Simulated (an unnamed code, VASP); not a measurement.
One calculation of W, two programs

```
W
1.0
     0.00000    1.98677    1.98677
     1.98677    0.00000    1.98677
     1.98677    1.98677    0.00000
W
1
Direct
  0.00000 0.00000 0.00000
```

Alike in both runs: functional LDA; k mesh 14 × 14 × 14; occupations gaussian, width 0.1 eV; no spin polarisation.

The unnamed code relaxed the structure, and its values are those at the end. VASP's run is a single point on that final structure, the one shown.

|  | VASP | unnamed code |
| --- | --- | --- |
| version | VASP 6.6.1 | unnamed code |
| potentials or method | VASP PAW LDA potentials, release 64 (W_sv) | scalar-relativistic, plane waves, PAW |
| plane-wave cutoff (eV) | 500 | 420 |
| valence electrons in the cell | 14 | 14 |

VASP gave:

| Property | Result |
| --- | --- |
| gap on the k mesh at the Fermi level (eV) | none |
| pressure (GPa) | 1.8 |

Question: Estimate the unnamed code's values.

Answer: gap on the k mesh at the Fermi level (eV): none; pressure (GPa): 0.0.

LDA's correlation is that of Perdew and Zunger in VASP and of Perdew and Wang (1992) in the unnamed code. A gap of «none» marks a metal or a gap that the smearing closes.

Spin-orbit coupling is off throughout.

Cost of the runs:

|  | unnamed code | VASP |
| --- | --- | --- |
| wall time | 2.7 s | not given |
| run on | 4 threads | 1 core |
| processor | Intel Xeon Platinum 8259CL (Skylake/Cascade Lake) | AMD EPYC 7R13 |
| launch command | `dft run input.yaml --threads 4 --pin off --max-ram 10240MiB --backend cpu --events-out ev --progress --plain --runs-dir out` | `mpirun -np 1 vasp_std > vasp.out` |

Each time is that of a single run on a host shared with other jobs, which can slow it. The unnamed code's time covers its whole relaxation, of 5 steps. The unnamed code was a development build.
